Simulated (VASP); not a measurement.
Set up this calculation in VASP 6.6.1, as the native input.

* Task: single point
* Functional: PBE
* Dispersion: D3(BJ)
* Potentials or basis: VASP PAW PBE potentials, release 64 (O, H, S)
* Cutoff: 520 eV
* k mesh: 1 × 1 × 1
* Occupations: fermi-dirac, width 0.05 eV
* Spin: no spin polarisation
* Dipole correction: no
* Further INCAR settings: ALGO = Normal; EDIFF = 1e-06; NBANDS = 44

The structure of H14SO6 lies in POSCAR:

```
H14SO6
1.0
    6.4150690000      0.0000000000      0.0000000000
    0.0000000000      6.4150690000      0.0000000000
    0.0000000000      0.0000000000      6.4150690000
O H S
6 14 1
Direct
    0.4201513655      0.2286335502      0.3893021260
    0.4132301617      0.7996796293      0.4856845655
    0.1198584146      0.1754930461      0.7535382706
    1.0476582559      0.4273063937      0.1517520700
    0.8460080476     -0.0914409494      0.9501378707
    0.8243870799      0.7860554579      0.3713288197
    0.3272918810      0.2943538098      0.2917037993
    0.4465891170      0.0752447090      0.4044695388
    0.3637373191      0.9043862194      0.5811472955
    0.2802619894      0.7620027158      0.4185301826
    0.2326553308      0.2279788417      0.6504060985
    0.0104441589      0.1898966324      0.6408816491
    1.0231690415      0.5674919475      0.1053768868
    1.0376505693      0.3697855783      0.0109585727
    0.7917607745     -0.0565387527      0.8040599407
    0.9979471772     -0.1027424647      0.9328036846
    0.8004122793      0.8612534020      0.2578771951
    0.7271316957      0.6591823097      0.3623655490
    0.6952068637      0.5817240625      0.8124464445
    0.4151163456      0.6010223740      0.7167187134
    0.5016002166      0.5322935731      0.8705128503
```

One way to write it, as run:

INCAR

```
PREC = Accurate ; ENCUT = 520
EDIFF = 1E-6 ; ISMEAR = -1
SIGMA = 0.05 ; LREAL = F
LASPH = T ; NELM = 120
ALGO = Normal ; ISIF = 2
LWAVE = F ; LCHARG = F
GGA = PE ; IVDW = 12
NBANDS = 44 ; GGA_COMPAT = F
```

KPOINTS

```
Automatic mesh
0
Gamma
  1 1 1
```

Potentials or basis: VASP PAW PBE potentials, release 64 (O, H, S).

Command:

```sh
$ cat potpaw_PBE.64/O/POTCAR potpaw_PBE.64/H/POTCAR potpaw_PBE.64/S/POTCAR > POTCAR
$ mpirun -np 1 vasp_gam > vasp.out
```

Results of the run:

The pressure is 1.3 GPa. The largest force is 7.028 eV/Å and the dispersion energy per atom is -0.033 eV.

Caveat: the k points lie up to 0.98 Å⁻¹ apart, too coarse for converged energies, forces and pressures.

Wall time 36 s on 1 thread of Intel Xeon 8481C, with other jobs on the host, peak memory 0.31 GiB.
